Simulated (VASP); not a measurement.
Runs of VASP 6.6.1 on Ni. The structure is that of space group Fm-3m (No. 225), or close to it. The cells are those of the table. 

| task | cell | cutoff (eV) | gap on the mesh (eV) | pressure (GPa) |
| --- | --- | --- | --- | --- |
| single point | a = 2.483 Å, angles 60.0°, 1 atom | 520 | none | 0.0 |
| single point | a = 2.184 Å, angles 60.0°, 1 atom | 600 | none | 196.0 |
| relaxation of cell and atoms | relaxed from a = 2.489 Å, angles 60.0°, 1 atom | 600 | none | 0.0 |
| single point | a = 2.483 Å, angles 60.0°, 1 atom | 600 | none | -0.1 |
| single point | a = 2.415 Å, angles 60.0°, 1 atom | 520 | none | (a) |

Alike in all rows: level PBE; potentials or basis VASP PAW PBE potentials, release 64 (Ni); no spin polarisation; k mesh 21 × 21 × 21; smearing fermi-dirac 0.05 eV.

Problem. Estimate the missing entries.

Solution. (a) 20.4.

Caveats: the run has no spin polarisation; the cell stands under pressure (at least some runs).

A gap of «none» marks levels without a gap at the run's occupations.

Wall-clock times: PBE single point (4 runs), 24 to 32 s each; PBE cell relaxation, 45 s. They ran on one MPI rank of AMD EPYC 7R43 (Zen 3). Launch command: `mpirun -np 1 vasp_std > vasp.out`. Each time covers all that its run computed. The hosts were shared with other jobs, which can slow a run.
